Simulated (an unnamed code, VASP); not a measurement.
**Sr in VASP and in the unnamed code**

```
CELL_PARAMETERS angstrom
3.96520 0.00000 0.00000
-1.98260 3.43396 0.00000
0.00000 0.00000 7.61400
ATOMIC_POSITIONS crystal
Sr 0.33333 0.66667 0.25000
Sr 0.66667 0.33333 0.75000
```

Change from the starting cell: strain -0.080 along x and y, +0.080 along z, atoms carried along.

Alike in both runs: task single point; functional PBEsol; k mesh 12 × 12 × 8; occupations gaussian, width 0.15 eV; no spin polarisation.

|  | VASP | unnamed code |
| --- | --- | --- |
| version | VASP 6.6.1 | unnamed code |
| potentials or method | VASP PAW PBE potentials, release 64 (Sr_sv) | scalar-relativistic, plane waves, PAW |
| plane-wave cutoff (eV) | 520 | 420 |
| valence electrons in the cell | 20 | 20 |

VASP gave:

```
gap on the k mesh at the Fermi level (eV)                     : none
pressure (GPa)                                                : 0.4
traceless stress, the component that is largest in VASP (GPa) : -3.00
```

Q: Which values does the unnamed code return?

A: gap on the k mesh at the Fermi level (eV): none; pressure (GPa): 0.4; traceless stress, the component that is largest in VASP (GPa): -2.99.

VASP's potentials were made for PBE, not for PBEsol. A gap of «none» marks a metal or a gap that the smearing closes.

Run times:

- unnamed code: 7.1 s of wall time on 1 thread of an Arm Neoverse V1, started by `dft run input.yaml --threads 1 --pin off --max-ram 2560MiB --backend cpu --events-out ev --progress --plain --runs-dir out`.

Each run was timed once on a shared host, so it is rough. A time includes anything else that the run computed. The unnamed code was a development build.
